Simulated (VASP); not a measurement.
# KHO (P2_1/c) in VASP: single point with LDA

Aim: the single point of KHO with LDA.

All numbers are computed with VASP 6.6.1; they aren't measurements. Logs are shortened: lines on timing, memory, paths and dates and some standing lists are left out, and cuts for length are marked.

### 1 The cell of the first run

The structure is monoclinic, space group P2_1/c (No. 14). The conventional cell has a = 5.990 Å, b = 4.000 Å, c = 8.039 Å, α = 90.00°, β = 113.95°, γ = 90.00°. Within 4.1 Å of K (site symmetry 1) lie 7 O at 2.58 to 3.83 Å and 7 H at 2.65 to 3.53 Å and 10 K at 3.55 to 4.02 Å. H (site symmetry 1) has 1 O at 1.05 Å within 1.4 Å. O (site symmetry 1) has 1 H at 1.05 Å within 1.4 Å.

### 2 Single point, LDA

The input, INCAR:

```
ALGO     = Fast           # electronic algorithm
EDIFF    = 1E-6           # SCF threshold, eV
ENCUT    = 520            # plane-wave cutoff, eV
GGA      = CA             # functional
ISIF     = 2              # what is computed and relaxed
ISMEAR   = -1             # smearing method
LASPH    = T              # aspherical terms in the spheres
LCHARG   = T              # write CHGCAR
LELF     = T              # ELF
LREAL    = F              # projectors in reciprocal space
LVHAR    = T            
LWAVE    = F              # write WAVECAR
NBANDS   = 44             # bands
NELM     = 100            # most SCF steps
PREC     = Accurate       # precision mode
SIGMA    = 0.0119         # smearing width, eV
```

The input, KPOINTS:

```
k-points
0
Gamma
  5 6 4
```

The input, POSCAR:

```
KHO
1.0
    5.9902308300      0.0000000000      0.0000000000
    0.0000000000      4.0002524000      0.0000000000
   -2.7263211800      0.0000000000      7.3465518200
K H O
4 4 4
Direct
    0.7640000000      0.2570000000      0.0590000000
    0.7360000000      0.7570000000      0.4410000000
    0.2360000000      0.7430000000      0.9410000000
    0.2640000000      0.2430000000      0.5590000000
    0.3060000000      0.1390000000      0.2370000000
    0.1940000000      0.6390000000      0.2630000000
    0.6940000000      0.8610000000      0.7630000000
    0.8060000000      0.3610000000      0.7370000000
    0.4450000000      0.2640000000      0.2110000000
    0.0550000000      0.7640000000      0.2890000000
    0.5550000000      0.7360000000      0.7890000000
    0.9450000000      0.2360000000      0.7110000000
```

Potentials or basis: VASP PAW LDA potentials, release 64 (K_sv, H, O).

Launch:

```sh
$ cat potpaw_LDA.64/K_sv/POTCAR potpaw_LDA.64/H/POTCAR potpaw_LDA.64/O/POTCAR > POTCAR
$ mpirun -np 1 vasp_std > vasp.out
```

OUTCAR:

```text
EDIFF = 1E-6
   ENCUT = 520
   GGA = CA
   ISIF = 2
   ISMEAR = -1
   LASPH = T
   LREAL = F
   NELM = 100
   PREC = Accurate

 ion  position               nearest neighbor table
   1  0.764  0.257  0.059-   9 2.58  11 2.81  10 2.83  10 2.87   3 3.55   3 3.61   2 3.65   2 3.65
                             3 3.80
   2  0.736  0.757  0.441-  10 2.58  12 2.81   9 2.83   9 2.87   4 3.55   4 3.61   1 3.65   1 3.65
                             4 3.80
   3  0.236  0.743  0.941-  11 2.58   9 2.81  12 2.83  12 2.87   1 3.55   1 3.61   4 3.65   4 3.65
                             1 3.80
   4  0.264  0.243  0.559-  12 2.58  10 2.81  11 2.83  11 2.87   2 3.55   2 3.61   3 3.65   3 3.65
                             2 3.80
   5  0.306  0.139  0.237-   9 1.05
   6  0.194  0.639  0.263-  10 1.05
   7  0.694  0.861  0.763-  11 1.05
   8  0.806  0.361  0.737-  12 1.05
   9  0.445  0.264  0.211-   5 1.05   1 2.58   3 2.81   2 2.83   2 2.87
  10  0.055  0.764  0.289-   6 1.05   2 2.58   4 2.81   1 2.83   1 2.87
  11  0.555  0.736  0.789-   7 1.05   3 2.58   1 2.81   4 2.83   4 2.87
  12  0.945  0.236  0.711-   8 1.05   4 2.58   2 2.81   3 2.83   3 2.87

  LATTYP: Found a simple monoclinic cell.
 ALAT       =     5.9902308300
 B/A-ratio  =     0.6677960355
 C/A-ratio  =     1.3081485828
 COS(beta)  =    -0.3479175885

  Lattice vectors:

 A1 = (   5.9902308300,   0.0000000000,   0.0000000000)
 A2 = (   0.0000000000,   4.0002524000,   0.0000000000)
 A3 = (  -2.7263211800,   0.0000000000,   7.3465518200)

Analysis of symmetry for initial positions (statically):
=====================================================================
 Subroutine PRICEL returns:
 Original cell was already a primitive cell.

 Routine SETGRP: Setting up the symmetry group for a
 simple monoclinic supercell.

 Subroutine GETGRP returns: Found  4 space group operations
 (whereof  2 operations were pure point group operations)
 out of a pool of  4 trial point group operations.

The static configuration has the point symmetry S_2 .
 The point group associated with its full space group is C_2h.

Analysis of symmetry for dynamics (positions and initial velocities):
=====================================================================
 Subroutine PRICEL returns:
 Original cell was already a primitive cell.

 Routine SETGRP: Setting up the symmetry group for a
 simple monoclinic supercell.

 Subroutine GETGRP returns: Found  4 space group operations
 (whereof  2 operations were pure point group operations)
 out of a pool of  4 trial point group operations.

The dynamic configuration has the point symmetry S_2 .
 The point group associated with its full space group is C_2h.

 Subroutine INISYM returns: Found  4 space group operations
 (whereof  2 operations are pure point group operations),
 and found     1 'primitive' translations

----------------------------------------------------------------------------------------

                                     Primitive cell

  volume of cell :     176.0413

  direct lattice vectors                    reciprocal lattice vectors
     5.990230830  0.000000000  0.000000000     0.166938475  0.000000000  0.061951227
     0.000000000  4.000252400  0.000000000     0.000000000  0.249984226  0.000000000
    -2.726321180  0.000000000  7.346551820     0.000000000  0.000000000  0.136118280

  length of vectors
     5.990230830  4.000252400  7.836111971     0.178062935  0.249984226  0.136118280

  position of ions in fractional coordinates (direct lattice)
     0.764000000  0.257000000  0.059000000
     0.736000000  0.757000000  0.441000000
     0.236000000  0.743000000  0.941000000
     0.264000000  0.243000000  0.559000000
     0.306000000  0.139000000  0.237000000
     0.194000000  0.639000000  0.263000000
     0.694000000  0.861000000  0.763000000
     0.806000000  0.361000000  0.737000000
     0.445000000  0.264000000  0.211000000
     0.055000000  0.764000000  0.289000000
     0.555000000  0.736000000  0.789000000
     0.945000000  0.236000000  0.711000000

  ion indices of the primitive-cell ions
   primitive index   ion index
                 1           1
                 2           2
                 3           3
                 4           4
                 5           5
                 6           6
                 7           7
                 8           8
                 9           9
                10          10
                11          11
                12          12

----------------------------------------------------------------------------------------

 KPOINTS: k-points

Automatic generation of k-mesh.
 Grid dimensions read from file:
 generate k-points for:    5    6    4

 Generating k-lattice:

  Cartesian coordinates                     Fractional coordinates (reciprocal lattice)
     0.033387695  0.000000000  0.012390245     0.200000000  0.000000000 -0.000000000
     0.000000000  0.041664038  0.000000000     0.000000000  0.166666667  0.000000000
     0.000000000  0.000000000  0.034029570     0.000000000  0.000000000  0.250000000

  Length of vectors
     0.035612587  0.041664038  0.034029570

  Shift w.r.t. Gamma in fractional coordinates (k-lattice)
     0.000000000  0.000000000  0.000000000

 Subroutine IBZKPT returns following result:
 ===========================================

 Found     44 irreducible k-points:

 Following reciprocal coordinates:
            Coordinates               Weight
  0.000000  0.000000  0.000000      1.000000
  0.200000  0.000000  0.000000      2.000000
  0.400000  0.000000  0.000000      2.000000
  0.000000  0.166667  0.000000      2.000000
  0.200000  0.166667  0.000000      4.000000
  0.400000  0.166667  0.000000      4.000000
[... 16 lines left out ...]
  0.000000  0.333333  0.250000      4.000000
  0.200000  0.333333  0.250000      4.000000
 [... further k-points ...]
   k-points           NKPTS =     44   k-points in BZ     NKDIM =     44   number of bands    NBANDS=     44
   number of dos      NEDOS =    301   number of ions     NIONS =     12
   total plane-waves  NPLWV =  86400
   dimension x,y,z NGX =    48 NGY =   30 NGZ =   60
   dimension x,y,z NGXF=    96 NGYF=   60 NGZF=  120
   ions per type =               4   4   4
   NGX,Y,Z   is equivalent  to a cutoff of  13.32, 12.47, 12.73 a.u.
   NGXF,Y,Z  is equivalent  to a cutoff of  26.64, 24.94, 25.46 a.u.
 SYSTEM =  unknown system
   PREC   = accura    normal or accurate (medium, high low for compatibility)
   ISTART =      0    job   : 0-new  1-cont  2-samecut
   ICHARG =      2    charge: 1-file 2-atom 10-const
   ISPIN  =      1    spin polarized calculation?
   LNONCOLLINEAR =      F non collinear calculations
   LSORBIT =      F    spin-orbit coupling
   LASPH  =      T    aspherical Exc in radial PAW
   ENCUT  =  520.0 eV  38.22 Ry    6.18 a.u.  11.14  7.44 14.57*2*pi/ulx,y,z
   NELM   =    100;   NELMIN=  2; NELMDL= -5     # of ELM steps
   EDIFF  = 0.1E-05   stopping-criterion for ELM
   LREAL  =      F    real-space projection
   EDIFFG = 0.1E-04   stopping-criterion for IOM
   NSW    =      0    number of steps for IOM
   IBRION =     -1    ionic relax: 0-MD 1-quasi-New 2-CG
   NFREE  =      0    steps in history (QN), initial steepest desc. (CG)
   ISIF   =      2    stress and relaxation
   ISYM   =      2    0-nonsym 1-usesym 2-fastsym
   POTIM  = 0.5000    time-step for ionic-motion
   TEBEG  =    0.0;   TEEND  =   0.0 temperature during run
   PSTRESS=    0.0 pullay stress
   NELECT =      64.0000    total number of electrons
   NUPDOWN=      -1.0000    fix difference up-down
   EMIN   =  10.00;   EMAX   =-10.00  energy-range for DOS
   EFERMI =   0.00;   METHOD = LEGACY
   ISMEAR =    -1;   SIGMA  =   0.01  broadening in eV -4-tet -1-fermi 0-gaus
   EFERMI_NEDOS =   21; number of points for ismear=-14 and -15
   IALGO  =     68    algorithm
   IMIX   =      4    mixing-type and parameters
     AMIX     =   0.40;   BMIX     =  1.00
     AMIX_MAG =   1.60;   BMIX_MAG =  1.00
  volume/ion in A,a.u.               =      14.67        99.00
  Fermi-wavevector in a.u.,A,eV,Ry     =   1.168414  2.207982 18.574547  1.365191
  Thomas-Fermi vector in A             =   2.304901
   LORBIT       =      0    0 simple, 1 ext, 2 COOP (PROOUT), +10 PAW based schemes
   GGA     = CA    functional components
   LHFCALC =     F    Hartree Fock is set to
   AEXX    =    0.0000 exact exchange contribution
   IVDW    =     0    specifies the selected vdW correction
   LEPSILON=     F    determine dielectric tensor
   LRPA    =     F    only Hartree local field effects (RPA)
 non-spin polarized calculation
 RMM-DIIS sequential band-by-band and
  energy-cutoff  :      520.00
  volume of cell :      176.04
 maximum number of plane-waves:      4765
 NGX is ok and might be reduce to    48
   NGX = 23   NGY = 15   NGZ = 29

 number of electron      64.0000003 magnetization

 Free energy of the ion-electron system (eV)
  ---------------------------------------------------
  ext. energy  EPLUGINS =         0.00000000
  ---------------------------------------------------
  free energy    TOTEN  =       -57.45851768 eV

  energy without entropy =      -57.45851768  energy(sigma->0) =      -57.45851768

 E-fermi :  -1.0166     XC(G=0):  -9.0235

 val. band max:       -1.3789975983   @ k =   0.0000   0.0000   0.0000
 cond. band min:       1.8419834370   @ k =   0.0000   0.0000   0.0000
 fundamental gap:      3.2209810353
 Fermi energy:        -1.0166431795

 k-point     1 :       0.0000    0.0000    0.0000
  band No.  band energies     occupation
      1     -28.9842      2.00000
      2     -28.9293      2.00000
      3     -28.9003      2.00000
      4     -28.8763      2.00000
      5     -17.6710      2.00000
      6     -17.5555      2.00000
[... 36 lines left out ...]
     43       7.5983      0.00000
     44       7.9847      0.00000
[... 1040 lines left out ...]
      4     -28.8921      2.00000
      5     -17.5175      2.00000
      6     -17.4823      2.00000
[... 36 lines left out ...]
     43       7.4122      0.00000
     44       7.6692      0.00000

 [... further k-points ...]

------------------------ aborting loop because EDIFF is reached ----------------------------------------

  FORCE on cell =-STRESS in cart. coord.  units (eV):
  Direction    XX          YY          ZZ          XY          YZ          ZX
  --------------------------------------------------------------------------------------
  -------------------------------------------------------------------------------------
  Total      -10.6857617     -6.9507037     -3.7312693      0.0000000      0.0000000      1.2249886
  in kB      -97.2526781    -63.2593691    -33.9588272      0.0000000      0.0000000     11.1487998
  external PRESSURE =     -64.8236248 kB  Pullay stress =       0.0000000 kB

 VOLUME and BASIS-vectors are now :
 -----------------------------------------------------------------------------
  energy-cutoff  :      520.00
  volume of cell :      176.04
      direct lattice vectors                 reciprocal lattice vectors
     5.990230830  0.000000000  0.000000000     0.166938475  0.000000000  0.061951227
     0.000000000  4.000252400  0.000000000     0.000000000  0.249984226  0.000000000
    -2.726321180  0.000000000  7.346551820     0.000000000  0.000000000  0.136118280

 POSITION                                       TOTAL-FORCE (eV/Angst)
 -----------------------------------------------------------------------------------
      4.41568      1.02806      0.43345         0.082446     -0.028332      0.078239
      3.20650      3.02819      3.23983        -0.082446     -0.028332     -0.078239
     -1.15177      2.97219      6.91311        -0.082446      0.028332     -0.078239
      0.05741      0.97206      4.10672         0.082446      0.028332      0.078239
      1.18687      0.55604      1.74113         1.880260      0.937239     -0.445258
      0.44508      2.55616      1.93214        -1.880260      0.937239      0.445258
      2.07704      3.44422      5.60542        -1.880260     -0.937239      0.445258
      2.81883      1.44409      5.41441         1.880260     -0.937239     -0.445258
      2.09040      1.05607      1.55012        -2.116430     -0.911995      0.509662
     -0.45844      3.05619      2.12315         2.116430     -0.911995     -0.509662
      1.17351      2.94419      5.79643         2.116430      0.911995     -0.509662
      3.72235      0.94406      5.22340        -2.116430      0.911995      0.509662
 -----------------------------------------------------------------------------------
    total drift:                               -0.000000      0.000000     -0.000000

  FREE ENERGIE OF THE ION-ELECTRON SYSTEM (eV)
  ---------------------------------------------------
  free  energy   TOTEN  =       -57.4585176792 eV

  energy  without entropy=      -57.4585176792  energy(sigma->0) =      -57.45851768
```

It took 11 min on 1 thread of Intel Xeon Platinum 8488C (Sapphire Rapids), shared host; peak memory 0.38 GiB.

Results:

- Free energy: -57.4585 eV
- Pressure: -6.5 GPa
- Largest force: 2.360 eV/Å
- Band gap on the k mesh: 3.22 eV

Forces in eV/Å, atoms in the order of the input:
```
K    0.082 -0.028  0.078
K   -0.082 -0.028 -0.078
K   -0.082  0.028 -0.078
K    0.082  0.028  0.078
H    1.880  0.937 -0.445
H   -1.880  0.937  0.445
H   -1.880 -0.937  0.445
H    1.880 -0.937 -0.445
O   -2.116 -0.912  0.510
O    2.116 -0.912 -0.510
O    2.116  0.912 -0.510
O   -2.116  0.912  0.510
```

Caveat: the cell stands under tension; an odd mesh through Γ misses points on the zone boundary, where band edges can lie; forces of over 1 eV/Å act on the atoms, so gaps and moduli don't describe the material at rest.
